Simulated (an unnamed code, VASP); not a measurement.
One calculation of BaSrI4, two programs

INCAR

```
PREC = Accurate ; ENCUT = 520
EDIFF = 1E-7 ; ISMEAR = 0
SIGMA = 0.01 ; LREAL = F
LASPH = T ; NELM = 60
ALGO = Normal ; ISIF = 2
LWAVE = F ; LCHARG = F
GGA = CA ; NBANDS = 33
```

Contents of KPOINTS:

```
regular mesh
0
Gamma
  3 3 2
```

POSCAR

```
BaSrI4
1.0
    5.8071000000      0.0000000000      0.0000000000
    0.0000000000      5.8071000000      0.0000000000
    0.0000000000      0.0000000000      8.2510000000
Ba Sr I
1 1 4
Direct
    0.5000000000      0.5000000000      0.0000000000
    0.0000000000      0.0000000000      0.5000000000
    0.0000000000      0.5000000000      0.2579000000
    0.5000000000      0.0000000000      0.2579000000
    0.0000000000      0.5000000000      0.7421000000
    0.5000000000      0.0000000000      0.7421000000
```

Input for the unnamed code:

```yaml
crystal:
  lattice:
    - [5.8071, 0.0, 0.0]
    - [0.0, 5.8071, 0.0]
    - [0.0, 0.0, 8.251]
  atoms:
    - { symbol: Ba, position: [0.5, 0.5, 0.0] }
    - { symbol: Sr, position: [0.0, 0.0, 0.5] }
    - { symbol: I, position: [0.0, 0.5, 0.2579] }
    - { symbol: I, position: [0.5, 0.0, 0.2579] }
    - { symbol: I, position: [0.0, 0.5, 0.7421] }
    - { symbol: I, position: [0.5, 0.0, 0.7421] }
basis:
  ecutwfc: 557.833418042754
kpoints:
  mp_grid:
    grid: [3, 3, 2]
  band_path:
    path:
      - [0.0, 0.0, 0.0]
      - [0.0, 0.5, 0.0]
      - [0.5, 0.5, 0.0]
      - [0.0, 0.0, 0.5]
    npoints: 1
hamiltonian:
  xc: lda
scf:
  occupations:
    method: fixed
output:
  fatbands: true
```

Alike in both runs: task single point; functional LDA; k mesh 3 × 3 × 2; no spin polarisation.

|  | VASP | unnamed code |
| --- | --- | --- |
| version | VASP 6.6.1 | unnamed code |
| potentials or method | VASP PAW LDA potentials, release 64 (Ba_sv, Sr_sv, I), cutoff 520 eV | plane waves, PAW |
| occupations | gaussian, width 0.01 eV | fixed |
| valence electrons in the cell | 48 | 88 |

The unnamed code gave:

| Property | Result |
| --- | --- |
| gap on the k mesh at the Fermi level (eV) | 2.96 |

Question: Estimate VASP's values.

Answer: gap on the k mesh at the Fermi level (eV): 2.94.

LDA's correlation is that of Perdew and Zunger in VASP and of Perdew and Wang (1992) in the unnamed code. VASP's potentials hold 48 valence electrons a cell and the unnamed code's 88, so a difference there can come from the potentials and not from the codes.

Spin-orbit coupling is off throughout.
